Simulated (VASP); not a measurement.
# Te2Mo in VASP: notebook

Runs on Te2Mo. Level: HSE06. Tasks: single point.

Program: VASP 6.6.1. These are calculated values, not measurements. Logs are shortened: lines on timing, memory, paths and dates and some standing lists are left out, and cuts for length are marked.

### 1 The cell of the first run

The cell holds a slab with vacuum, 3 atoms: a = 3.455 Å, b = 3.455 Å, c = 31.534 Å, α = 90.00°, β = 90.00°, γ = 120.00°.

### 2 Single point, HSE06 (strain -3.0%)

File POSCAR:

```
Te2Mo
1.0
    3.4545206481      0.0000000000      0.0000000000
   -1.7272603240      2.9917026392      0.0000000000
    0.0000000000      0.0000000000     31.5341825584
Mo Te
1 2
Direct
    0.3333333333      0.6666666667      0.2854045759
    0.6666666667      0.3333333333      0.3434055436
    0.6666666667      0.3333333333      0.2274036083
```

File INCAR.step1:

```
  PREC = Accurate
  ENCUT = 520
  EDIFF = 1E-5
  ISMEAR = 0
  SIGMA = 0.01
  LREAL = False
  LASPH = True
  NELM = 60
  ALGO = Normal
  ISIF = 2
  LWAVE = True
  LCHARG = False
  LDIPOL = True
  IDIPOL = 3
  DIPOL = 0.5 0.5 0.285
  NBANDS = 20
  GGA = PE
```

File INCAR.step2:

```
  PREC = Accurate
  ENCUT = 520
  EDIFF = 1E-7
  ISMEAR = 0
  SIGMA = 0.01
  LREAL = False
  LASPH = True
  NELM = 60
  ALGO = Normal
  ISIF = 2
  LWAVE = False
  LCHARG = False
  LDIPOL = True
  IDIPOL = 3
  DIPOL = 0.5 0.5 0.285
  GGA = PE
  LHFCALC = True
  HFSCREEN = 0.2079
  PRECFOCK = Normal
  NBANDS = 20
  ISTART = 1
```

File KPOINTS:

```
Automatic mesh
0
Gamma
  6 6 1
```

Potentials or basis: VASP PAW PBE potentials, release 64 (Mo_sv, Te).

The run is started by

```
cat potpaw_PBE.64/Mo_sv/POTCAR potpaw_PBE.64/Te/POTCAR > POTCAR
cp INCAR.step1 INCAR
mpirun -np 1 vasp_std > vasp.out
cp INCAR.step2 INCAR
mpirun -np 1 vasp_std > vasp.out
```

OUTCAR:

```text
PREC = Accurate
   ENCUT = 520
   EDIFF = 1E-7
   ISMEAR = 0
   LREAL = False
   LASPH = True
   NELM = 60
   ISIF = 2
   GGA = PE
   LHFCALC = True
   HFSCREEN = 0.2079
   PRECFOCK = Normal
   ISTART = 1

 ion  position               nearest neighbor table
   1  0.333  0.667  0.285-   3 2.71   3 2.71   3 2.71   2 2.71   2 2.71   2 2.71
   2  0.667  0.333  0.343-   1 2.71   1 2.71   1 2.71   3 3.66
   3  0.667  0.333  0.227-   1 2.71   1 2.71   1 2.71   2 3.66

  LATTYP: Found a hexagonal cell.
 ALAT       =     3.4545206481
 C/A-ratio  =     9.1283815529

  Lattice vectors:

 A1 = (   3.4545206481,   0.0000000000,   0.0000000000)
 A2 = (  -1.7272603240,   2.9917026392,   0.0000000000)
 A3 = (   0.0000000000,   0.0000000000,  31.5341825584)

Analysis of symmetry for initial positions (statically):
=====================================================================
 Subroutine PRICEL returns:
 Original cell was already a primitive cell.

 Routine SETGRP: Setting up the symmetry group for a
 hexagonal supercell.

 Subroutine GETGRP returns: Found 12 space group operations
 (whereof  6 operations were pure point group operations)
 out of a pool of 24 trial point group operations.

The static configuration has the point symmetry C_3v.
 The point group associated with its full space group is D_3h.

Analysis of symmetry for dynamics (positions and initial velocities):
=====================================================================
 Subroutine PRICEL returns:
 Original cell was already a primitive cell.

 Routine SETGRP: Setting up the symmetry group for a
 hexagonal supercell.

 Subroutine GETGRP returns: Found 12 space group operations
 (whereof  6 operations were pure point group operations)
 out of a pool of 24 trial point group operations.

The dynamic configuration has the point symmetry C_3v.
 The point group associated with its full space group is D_3h.

 Subroutine INISYM returns: Found 12 space group operations
 (whereof  6 operations are pure point group operations),
 and found     1 'primitive' translations

----------------------------------------------------------------------------------------

                                     Primitive cell

  volume of cell :     325.9026

  direct lattice vectors                    reciprocal lattice vectors
     3.454520648  0.000000000  0.000000000     0.289475763  0.167128910  0.000000000
    -1.727260324  2.991702639  0.000000000     0.000000000  0.334257819  0.000000000
     0.000000000  0.000000000 31.534182558     0.000000000  0.000000000  0.031711620

  length of vectors
     3.454520648  3.454520648 31.534182558     0.334257819  0.334257819  0.031711620

  position of ions in fractional coordinates (direct lattice)
     0.333333333  0.666666667  0.285404576
     0.666666667  0.333333333  0.343405544
     0.666666667  0.333333333  0.227403608

  ion indices of the primitive-cell ions
   primitive index   ion index
                 1           1
                 2           2
                 3           3

----------------------------------------------------------------------------------------

 KPOINTS: Automatic mesh

Automatic generation of k-mesh.
 Grid dimensions read from file:
 generate k-points for:    6    6    1

 Generating k-lattice:

  Cartesian coordinates                     Fractional coordinates (reciprocal lattice)
     0.048245960  0.027854818  0.000000000     0.166666667  0.000000000  0.000000000
     0.000000000  0.055709637  0.000000000     0.000000000  0.166666667  0.000000000
     0.000000000  0.000000000  0.031711620     0.000000000  0.000000000  1.000000000

  Length of vectors
     0.055709637  0.055709637  0.031711620

  Shift w.r.t. Gamma in fractional coordinates (k-lattice)
     0.000000000  0.000000000  0.000000000

 Subroutine IBZKPT returns following result:
 ===========================================

 Found      7 irreducible k-points:

 Following reciprocal coordinates:
            Coordinates               Weight
  0.000000  0.000000  0.000000      1.000000
  0.166667 -0.000000  0.000000      6.000000
  0.333333  0.000000  0.000000      6.000000
  0.500000  0.000000  0.000000      3.000000
  0.166667  0.166667  0.000000      6.000000
  0.333333  0.166667  0.000000     12.000000
  0.333333  0.333333  0.000000      2.000000
   k-points           NKPTS =      7   k-points in BZ     NKDIM =     36   number of bands    NBANDS=     20
   number of dos      NEDOS =    301   number of ions     NIONS =      3
   total plane-waves  NPLWV = 188160
   dimension x,y,z NGX =    28 NGY =   28 NGZ =  240
   dimension x,y,z NGXF=    56 NGYF=   56 NGZF=  480
   ions per type =               1   2
   NGX,Y,Z   is equivalent  to a cutoff of  13.47, 13.47, 12.65 a.u.
   NGXF,Y,Z  is equivalent  to a cutoff of  26.95, 26.95, 25.31 a.u.
 SYSTEM =  unknown system
   PREC   = accura    normal or accurate (medium, high low for compatibility)
   ISTART =      1    job   : 0-new  1-cont  2-samecut
   ICHARG =      0    charge: 1-file 2-atom 10-const
   ISPIN  =      1    spin polarized calculation?
   LNONCOLLINEAR =      F non collinear calculations
   LSORBIT =      F    spin-orbit coupling
   LASPH  =      T    aspherical Exc in radial PAW
   ENCUT  =  520.0 eV  38.22 Ry    6.18 a.u.   6.42  6.42 58.63*2*pi/ulx,y,z
   NELM   =     60;   NELMIN=  2; NELMDL=  0     # of ELM steps
   EDIFF  = 0.1E-06   stopping-criterion for ELM
   LREAL  =      F    real-space projection
   EDIFFG = 0.1E-05   stopping-criterion for IOM
   NSW    =      0    number of steps for IOM
   IBRION =     -1    ionic relax: 0-MD 1-quasi-New 2-CG
   NFREE  =      0    steps in history (QN), initial steepest desc. (CG)
   ISIF   =      2    stress and relaxation
   ISYM   =      3    0-nonsym 1-usesym 2-fastsym
   POTIM  = 0.5000    time-step for ionic-motion
   TEBEG  =    0.0;   TEEND  =   0.0 temperature during run
   PSTRESS=    0.0 pullay stress
   NELECT =      26.0000    total number of electrons
   NUPDOWN=      -1.0000    fix difference up-down
   EMIN   =  10.00;   EMAX   =-10.00  energy-range for DOS
   EFERMI =   0.00;   METHOD = LEGACY
   ISMEAR =     0;   SIGMA  =   0.01  broadening in eV -4-tet -1-fermi 0-gaus
   EFERMI_NEDOS =   21; number of points for ismear=-14 and -15
   IALGO  =     38    algorithm
   IMIX   =      1    mixing-type and parameters
     AMIX     =   0.40;   BMIX     =  1.00
     AMIX_MAG =   1.60;   BMIX_MAG =  1.00
  volume/ion in A,a.u.               =     108.63       733.10
  Fermi-wavevector in a.u.,A,eV,Ry     =   0.704753  1.331789  6.757690  0.496676
  Thomas-Fermi vector in A             =   1.790079
   LORBIT       =      0    0 simple, 1 ext, 2 COOP (PROOUT), +10 PAW based schemes
   GGA     = PE    functional components
   LHFCALC =     T    Hartree Fock is set to
   PRECFOCK=normal    Normal, Fast or Accurate (Low or Medium for compatibility)
   ENCUT4O =  -1.0   cutoff for four orbital integrals eV
   NKREDX  =     1    reduce k-point grid by
   NKREDY  =     1    reduce k-point grid by
   NKREDZ  =     1    reduce k-point grid by
   AEXX    =    0.2500 exact exchange contribution
   HFSCREEN=    0.2079 screening length (either q_TF or 0.3 A-1)
   HFSCREENC=   0.2079 screening length for correlation (either q_TF or 0.3 A-1)
   ENCUTFOCK=  -1.0 apply spherical cutoff to Coloumb kernel
   IVDW    =     0    specifies the selected vdW correction
   LEPSILON=     F    determine dielectric tensor
   LRPA    =     F    only Hartree local field effects (RPA)
 non-spin polarized calculation
 Gauss-broadening in eV      SIGMA  =   0.01
  energy-cutoff  :      520.00
  volume of cell :      325.90
 maximum number of plane-waves:      8845
 NGX is ok and might be reduce to    28
  NGX = 20; NGY = 20; NGZ =192

 number of electron      25.9999999 magnetization

 dipolmoment           0.000000      0.000000      0.000001 electrons x Angstroem

 Free energy of the ion-electron system (eV)
  ---------------------------------------------------
  ext. energy  EPLUGINS =         0.00000000
  ---------------------------------------------------
  free energy    TOTEN  =       -21.79200949 eV

  energy without entropy =      -21.79200949  energy(sigma->0) =      -21.79200949

 E-fermi :  -1.9705     XC(G=0):  -2.3336

 val. band max:       -2.1710918194   @ k =   0.3333   0.3333   0.0000
 cond. band min:      -0.4926814347   @ k =   0.1667   0.1667   0.0000
 fundamental gap:      1.6784103847
 Fermi energy:        -1.9704812764

 k-point     1 :       0.0000    0.0000    0.0000
  band No.  band energies     occupation
      1     -66.8373      2.00000
      2     -39.6344      2.00000
      3     -39.4147      2.00000
      4     -39.4147      2.00000
      5     -16.3580      2.00000
      6     -15.3246      2.00000
[... 12 lines left out ...]
     19       2.5376      0.00000
     20       3.0053      0.00000

 k-point     2 :       0.1667   -0.0000    0.0000
  band No.  band energies     occupation
      1     -66.8332      2.00000
      2     -39.6242      2.00000
      3     -39.4675      2.00000
      4     -39.4275      2.00000
      5     -15.9037      2.00000
      6     -15.0049      2.00000
[... 12 lines left out ...]
     19       3.0301      0.00000
     20       3.4754      0.00000

 k-point     3 :       0.3333    0.0000    0.0000
  band No.  band energies     occupation
      1     -66.8249      2.00000
      2     -39.6032      2.00000
      3     -39.5718      2.00000
      4     -39.4530      2.00000
      5     -14.7289      2.00000
      6     -14.1915      2.00000
[... 12 lines left out ...]
     19       4.2962      0.00000
     20       4.5126      0.00000

 k-point     4 :       0.5000    0.0000    0.0000
  band No.  band energies     occupation
      1     -66.8207      2.00000
      2     -39.6232      2.00000
      3     -39.5924      2.00000
      4     -39.4658      2.00000
      5     -13.8488      2.00000
      6     -13.6232      2.00000
[... 12 lines left out ...]
     19       4.4111      0.00000
     20       5.1526      0.00000

 k-point     5 :       0.1667    0.1667    0.0000
  band No.  band energies     occupation
      1     -66.8270      2.00000
      2     -39.6085      2.00000
      3     -39.5362      2.00000
      4     -39.4562      2.00000
      5     -15.0790      2.00000
      6     -14.4277      2.00000
[... 12 lines left out ...]
     19       3.9783      0.00000
     20       4.3972      0.00000

 k-point     6 :       0.3333    0.1667    0.0000
  band No.  band energies     occupation
      1     -66.8207      2.00000
      2     -39.5968      2.00000
      3     -39.5926      2.00000
      4     -39.4921      2.00000
      5     -13.9204      2.00000
      6     -13.6441      2.00000
[... 12 lines left out ...]
     19       5.2371      0.00000
     20       5.2568      0.00000

 k-point     7 :       0.3333    0.3333    0.0000
  band No.  band energies     occupation
      1     -66.8187      2.00000
      2     -39.5875      2.00000
      3     -39.5647      2.00000
      4     -39.5560      2.00000
      5     -13.4512      2.00000
      6     -13.3172      2.00000
[... 12 lines left out ...]
     19       3.6976      0.00000
     20       5.7816      0.00000

------------------------ aborting loop because EDIFF is reached ----------------------------------------

 vacuum level on the upper side and lower side of the slab       (xc-potential included)        -0.001        -0.001

  FORCE on cell =-STRESS in cart. coord.  units (eV):
  Direction    XX          YY          ZZ          XY          YZ          ZX
  --------------------------------------------------------------------------------------
  -------------------------------------------------------------------------------------
  Total        0.7989111      0.7989111     -1.2037924      0.0000000      0.0000000      0.0000000
  in kB        3.9275458      3.9275458     -5.9179923      0.0000000      0.0000000      0.0000000
  external PRESSURE =       0.6456997 kB  Pullay stress =       0.0000000 kB

 VOLUME and BASIS-vectors are now :
 -----------------------------------------------------------------------------
  energy-cutoff  :      520.00
  volume of cell :      325.90
      direct lattice vectors                 reciprocal lattice vectors
     3.454520648  0.000000000  0.000000000     0.289475763  0.167128910  0.000000000
    -1.727260324  2.991702639  0.000000000     0.000000000  0.334257819  0.000000000
     0.000000000  0.000000000 31.534182558     0.000000000  0.000000000  0.031711620

 POSITION                                       TOTAL-FORCE (eV/Angst)
 -----------------------------------------------------------------------------------
     -0.00000      1.99447      9.00000        -0.000000      0.000000     -0.000000
      1.72726      0.99723     10.82901         0.000000     -0.000000     -0.328939
      1.72726      0.99723      7.17099         0.000000     -0.000000      0.328939
 -----------------------------------------------------------------------------------
    total drift:                               -0.000007      0.000003     -0.000002

  FREE ENERGIE OF THE ION-ELECTRON SYSTEM (eV)
  ---------------------------------------------------
  free  energy   TOTEN  =       -21.7920094856 eV

  energy  without entropy=      -21.7920094856  energy(sigma->0) =      -21.79200949

 vacuum level on the upper side and lower side of the slab         2.943         2.944
```

Run time: 30 min. Hardware: 1 thread of AMD EPYC 7R13 (Zen 3), shared host; peak memory 0.59 GiB.

Results:

```yaml
Free_energy: -21.7920 eV
Largest_force: 0.329 eV/Å
Band_gap_on_the_k_mesh: 1.68 eV (least direct gap 1.79 eV)
```

Forces on the atoms (eV/Å):
```
Mo   0.000  0.000  0.000
Te   0.000  0.000 -0.329
Te   0.000  0.000  0.329
```

Caveat: the cell differs from its parent crystal (strain -3.0%); the PAW data sets were made with another functional, which shifts forces and pressure a little; spin-orbit coupling is left out, which moves the levels of the heavy elements.

### 3 Single point, HSE06

This run uses another cell than the first one.

File POSCAR:

```
Te2Mo
1.0
    3.5613614929      0.0000000000      0.0000000000
   -1.7806807464      3.0842295249      0.0000000000
    0.0000000000      0.0000000000     31.5341825584
Mo Te
1 2
Direct
    0.3333333333      0.6666666667      0.2854045759
    0.6666666667      0.3333333333      0.3421377290
    0.6666666667      0.3333333333      0.2286714229
```

File INCAR.step1:

```
SYSTEM = Te2Mo
ALGO = Normal
DIPOL = 0.5 0.5 0.285
EDIFF = 1E-5
ENCUT = 520
GGA = PE
IDIPOL = 3
ISIF = 2
ISMEAR = 0
LASPH = .TRUE.
LCHARG = .FALSE.
LDIPOL = .TRUE.
LREAL = .FALSE.
LWAVE = .TRUE.
NBANDS = 20
NELM = 100
PREC = Accurate
SIGMA = 0.01
```

File INCAR.step2:

```
SYSTEM = Te2Mo
ALGO = Normal
DIPOL = 0.5 0.5 0.285
EDIFF = 1E-6
ENCUT = 520
GGA = PE
HFSCREEN = 0.2079
IDIPOL = 3
ISIF = 2
ISMEAR = 0
ISTART = 1
LASPH = .TRUE.
LCHARG = .FALSE.
LDIPOL = .TRUE.
LHFCALC = .TRUE.
LREAL = .FALSE.
LWAVE = .FALSE.
NBANDS = 20
NELM = 100
PREC = Accurate
PRECFOCK = Normal
SIGMA = 0.01
```

File KPOINTS:

```
k-points
0
G
  6 6 1
  0 0 0
```

Potentials or basis: VASP PAW PBE potentials, release 64 (Mo_sv, Te).

The run is started by

```
cat potpaw_PBE.64/Mo_sv/POTCAR potpaw_PBE.64/Te/POTCAR > POTCAR
cp INCAR.step1 INCAR
mpirun -np 1 vasp_std > vasp.out
cp INCAR.step2 INCAR
mpirun -np 1 vasp_std > vasp.out
```

Run time: 70 min. Hardware: 1 thread of Oxide Virtual Turin-like, shared host; peak memory 0.6 GiB.

The run converged. Its results:

- Free energy: -21.7939 eV
- Largest force: 0.304 eV/Å
- Band gap on the k mesh: 1.45 eV

Forces in eV/Å, atoms in the order of the input:
```
Mo   0.000  0.000  0.000
Te   0.000  0.000 -0.304
Te   0.000  0.000  0.304
```

Levels at points of the mesh, in eV from the valence-band top:
```csv
k point,band 10,band 11,band 12,band 13,band 14,band 15,band 16,band 17
"(0.00, 0.00, 0.00)",-1.90,-1.07,-1.07,-0.46,3.64,3.64,3.98,3.98
"(0.50, 0.00, 0.00)",-2.67,-1.86,-0.86,-0.50,1.85,2.28,3.94,4.40
```

Caveat: the PAW data sets were made with another functional, which shifts forces and pressure a little; spin-orbit coupling is left out, which moves the levels of the heavy elements.
